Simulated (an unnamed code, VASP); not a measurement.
MgS: VASP beside the unnamed code

```
Mg S
1.0
    -0.08324    2.81955    2.81955
     2.81955   -0.08324    2.81955
     2.81955    2.81955   -0.08324
Mg S
1 1
Direct
  0.99731 0.99731 0.99731
  0.25269 0.25269 0.25269
```

Change from the starting cell: epitaxial_111 strain +2.5%.

Alike in both runs: task single point; functional r2SCAN; k mesh 8 × 8 × 8; no spin polarisation.

|  | VASP | unnamed code |
| --- | --- | --- |
| version | VASP 6.6.1 | unnamed code |
| potentials or method | VASP PAW PBE potentials, release 64 (Mg, S) | plane waves, PAW |
| plane-wave cutoff (eV) | 520 | 500 |
| occupations | gaussian, width 0.01 eV | fixed |
| valence electrons in the cell | 8 | 16 |

|  | VASP | unnamed code | unnamed code less VASP |
| --- | --- | --- | --- |
| gap on the k mesh at the Fermi level (eV) | 3.78 | 3.79 | +0.014 |
| pressure (GPa) | -2.1 | -1.8 | +0.28 |
| traceless stress, the component that is largest in VASP (GPa) | 0.91 | 0.90 | -0.007 |

VASP's potentials were made for PBE, not for r2SCAN. VASP's potentials hold 8 valence electrons a cell and the unnamed code's 16, so a difference there can come from the potentials and not from the codes.
